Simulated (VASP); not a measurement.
A run of VASP 6.6.1 is set up as follows.

File INCAR:

```
PREC     = Accurate       # precision mode
ENCUT    = 500            # plane-wave cutoff, eV
EDIFF    = 1E-6           # SCF threshold, eV
ISMEAR   = -1             # smearing method
SIGMA    = 0.1            # smearing width, eV
LREAL    = F              # projectors in reciprocal space
LASPH    = T              # aspherical terms in the spheres
NELM     = 120            # most SCF steps
ALGO     = Normal         # electronic algorithm
ISIF     = 2              # what is computed and relaxed
LWAVE    = F              # write WAVECAR
LCHARG   = F              # write CHGCAR
GGA      = PS             # functional
NBANDS   = 8              # bands
GGA_COMPAT= F
```

KPOINTS

```
regular mesh
0
Gamma
  27 27 27
```

Contents of POSCAR:

```
Al
1.0
    0.0000000000      2.0590722520      2.0590722520
    2.0590722520      0.0000000000      2.0590722520
    2.0590722520      2.0590722520      0.0000000000
Al
1
Direct
    0.0000000000      0.0000000000      0.0000000000
```

Potentials or basis: VASP PAW PBE potentials, release 64 (Al).

Command:

```console
$ cat potpaw_PBE.64/Al/POTCAR > POTCAR
$ mpirun -np 1 vasp_std > vasp.out
```

What does it give for the pressure?

-5.2 GPa.

Predict the band gap on the k mesh.

zero (an odd number of electrons rules out a gap without spin polarisation).

Caveat: the cell stands under tension; the PAW data sets were made with another functional, which shifts forces and pressure a little.

Cost: the PBEsol single point behind this took 43 s on one MPI rank of Intel Xeon 8481C. The host was shared with other jobs, which can slow a run.
